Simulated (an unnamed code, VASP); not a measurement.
## One calculation of Si, two programs

```
Si
1.0
     0.00000    2.60560    4.54846
     2.37282    0.00000    4.54846
     2.37282    2.60560    0.00000
Si
4
Cartesian
  2.3728 2.6056 2.0034
  2.3728 2.6056 7.0935
  2.3728 1.4206 4.5485
  2.3728 3.7906 4.5485
```

Alike in both runs: task single point; functional r2SCAN; k mesh 8 × 8 × 8; occupations fermi-dirac, width 0.05 eV; no spin polarisation.

```csv
,VASP,unnamed code
version,VASP 6.6.1,unnamed code
potentials or method,"VASP PAW PBE potentials, release 64 (Si)",unnamed-code PAW
plane-wave cutoff (eV),520,500
valence electrons in the cell,16,16
```

```csv
,VASP,unnamed code,unnamed code less VASP
gap on the k mesh at the Fermi level (eV),none,none,-
pressure (GPa),11.0,11.1,+0.13
"traceless stress, the component that is largest in VASP (GPa)",-1.32,-1.39,-0.069
rms of the force components (eV/Å),0.103,0.110,+0.0063
```

VASP's potentials were made for PBE, not for r2SCAN. Atom by atom the forces differ by 0.006 eV/Å (rms over components). A gap of «none» marks a metal or a gap that the smearing closes.

Cost of the runs:

|  | VASP | unnamed code |
| --- | --- | --- |
| wall time | not given | 9.1 s |
| run on | 1 core | 2 threads |
| processor | AMD EPYC 9R45 (Zen 5) | AMD EPYC 7R43 (Zen 3) |
| launch command | `mpirun -np 1 vasp_std > vasp.out` | `dft run input.yaml --threads 2 --pin off --max-ram 5632MiB --backend cpu --events-out ev --progress --plain --runs-dir out` |

Each run was timed once on a shared host, so it is rough. A run may also have computed things that aren't shown. The unnamed code was a development build. These times show the scale of the cost.
